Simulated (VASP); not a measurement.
Input of a VASP 6.6.1 run:

INCAR

```
ALGO = Normal
EDIFF = 1E-6
EDIFFG = -0.005
ENCUT = 600
GGA = PE
IBRION = 2
ISIF = 3
ISMEAR = -1
ISPIN = 2
LASPH = True
LCHARG = False
LMAXMIX = 4
LORBIT = 11
LREAL = False
LWAVE = False
MAGMOM = 1
NELM = 150
NSW = 60
PREC = Accurate
PSTRESS = 690.0
SIGMA = 0.08
```

The input KPOINTS:

```
k-points
0
Gamma
  21 21 21
```

The input POSCAR:

```
Ni
1.0
   -1.3027913788      1.3027913788      1.3027913788
    1.3027913788     -1.3027913788      1.3027913788
    1.3027913788      1.3027913788     -1.3027913788
Ni
1
Direct
    0.0000000000      0.0000000000      0.0000000000
```

Potentials or basis: VASP PAW PBE potentials, release 64 (Ni).

Run with:

```sh
$ cat potpaw_PBE.64/Ni/POTCAR > POTCAR
$ mpirun -np 1 vasp_std > vasp.out
```

Task: Predict the net moment.

Result: 0.00 μB per cell.

Task: Predict the relaxed volume.

Result: 8.82 Å³/atom.

Task: Predict the space group after relaxing (to 0.1 Å).

Result: Im-3m (No. 229).

The path:
```tsv
step	energy change (eV)	largest force (eV/Å)	pressure (GPa)	volume (Å³)
1	0.0000	0.0000	67.92	8.84
2	0.0331	0.0000	72.11	8.77
3	0.0092	0.0000	69.03	8.82
```

Caveat: the cell is relaxed towards a set pressure, so the run minimises the enthalpy, not the energy; the moments typed at the start vanished in this run.

Timing: the PBE cell relaxation behind this took 3.6 min on one MPI rank of Intel Xeon 8259CL. The host was shared, so the time is rough.
